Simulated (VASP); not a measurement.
P: single point with PBE

Crystal: P.

```
CELL_PARAMETERS angstrom
2.34249 0.00000 0.00000
0.00000 2.34249 0.00000
0.00000 0.00000 2.34249
ATOMIC_POSITIONS crystal
P 0.00000 0.00000 0.00000
```

This isn't the form of P at room conditions, which is orthorhombic.

```json
{
  "Program": "VASP 6.6.1",
  "Task": "single point",
  "Functional": "PBE",
  "Potentials or basis": "VASP PAW PBE potentials, release 64 (P)",
  "Cutoff": "520 eV",
  "k mesh": "22 × 22 × 22",
  "Occupations": "gaussian, width 0.1 eV",
  "Spin": "no spin polarisation",
  "Dipole correction": "no",
  "Further INCAR settings": "ALGO = Normal; EDIFF = 1e-06; NBANDS = 8"
}
```

| Property | Result |
| --- | --- |
| Pressure | 19.2 GPa |
| Band gap on the k mesh | zero (an odd number of electrons rules out a gap without spin polarisation) |

Levels at points of the mesh, in eV from the Fermi level:
| k point | band 1 | band 2 | band 3 | band 4 | band 5 | band 6 |
| --- | --- | --- | --- | --- | --- | --- |
| (0.00, 0.00, 0.00) | -17.86 | 5.72 | 5.72 | 5.72 | 6.60 | 6.60 |
| (0.50, 0.00, 0.00) | -12.86 | -9.81 | 9.11 | 9.11 | 9.44 | 14.88 |
| (0.50, 0.50, 0.00) | -7.36 | -5.92 | -5.92 | 0.16 | 12.30 | 17.71 |
| (0.50, 0.50, 0.50) | -2.34 | -2.34 | -2.34 | -0.12 | 4.22 | 4.22 |

Wall time 9.8 s on 1 thread of AMD EPYC 9R45 96-Core Processor (Zen 5), on a shared host, peak memory 0.11 GiB.

Caveat: the cell stands under pressure; an odd number of electrons without spin polarisation forces a metal; a magnetic or distorted state may lie lower.
